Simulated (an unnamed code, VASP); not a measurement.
# Two plane-wave programs on TaN

The input INCAR:

```
SYSTEM = TaN
  PREC = Accurate
  ENCUT = 600
  EDIFF = 1E-6
  ISMEAR = 0
  SIGMA = 0.15
  LREAL = .FALSE.
  LASPH = .TRUE.
  NELM = 120
  ALGO = Normal
  ISIF = 2
  LWAVE = .FALSE.
  LCHARG = .FALSE.
  NBANDS = 16
  GGA_COMPAT = .FALSE.
```

Contents of KPOINTS:

```
Automatic mesh
0
G
  18 18 18
  0 0 0
```

The input POSCAR:

```
TaN
1.0
    0.0000000000      2.1738356505      2.1738356505
    2.1738356505      0.0000000000      2.1738356505
    2.1738356505      2.1738356505      0.0000000000
Ta N
1 1
Direct
    0.5000000000      0.5021721747      0.5000000000
    0.0000000000     -0.0280609990      0.0000000000
```

Input for the unnamed code:

```yaml
crystal:
  lattice:
    - [0.0, 2.1738356505, 2.1738356505]
    - [2.1738356505, 0.0, 2.1738356505]
    - [2.1738356505, 2.1738356505, 0.0]
  atoms:
    - { symbol: Ta, position: [0.5, 0.5021721747, 0.5] }
    - { symbol: "N", position: [0.0, -0.028060999, 0.0] }
basis:
  ecutwfc: 520.0
kpoints:
  mp_grid: { grid: [18, 18, 18] }
hamiltonian:
  xc: lda
  pseudopotentials: { kind: paw, paw: { folder: soft_1 } }
scf:
  occupations: { method: gaussian, width: 0.15 }
output:
  forces: true
  stress: true
  eigenvalues: true
```

Change from the starting cell: mode 4 frozen in at -0.061 Å and mode 6 at -0.061 Å (largest displacements).

Alike in both runs: task single point; functional LDA; k mesh 18 × 18 × 18; occupations gaussian, width 0.15 eV; no spin polarisation.

|  | VASP | unnamed code |
| --- | --- | --- |
| version | VASP 6.6.1 | unnamed code |
| potentials or method | VASP PAW LDA potentials, release 64 (Ta_sv_GW, N), cutoff 600 eV | scalar-relativistic, plane waves, PAW |
| valence electrons in the cell | 18 | 18 |

The unnamed code gave:

- gap on the k mesh at the Fermi level (eV): none
- pressure (GPa): 1.5
- traceless stress, the component that is largest in VASP (GPa): -1.59
- rms of the force components (eV/Å): 0.490

What did VASP give for the same quantities?

gap on the k mesh at the Fermi level (eV): none; pressure (GPa): 3.0; traceless stress, the component that is largest in VASP (GPa): -1.61; rms of the force components (eV/Å): 0.497.

LDA's correlation is that of Perdew and Zunger in VASP and of Perdew and Wang (1992) in the unnamed code. Atom by atom the forces differ by 0.007 eV/Å (rms over components). A gap of «none» marks a metal or a gap that the smearing closes.

Spin-orbit coupling is off throughout.

Cost of the runs:

- unnamed code: 27 s of wall time on 1 thread of an AMD EPYC 7R43 (Zen 3), started by `dft run input.yaml --threads 1 --pin off --max-ram 2048MiB --backend cpu --events-out ev --progress --plain --runs-dir out`.

Each time is that of a single run on a shared host, so it is rough. A run may also have computed things that aren't shown. The unnamed code was a development build.
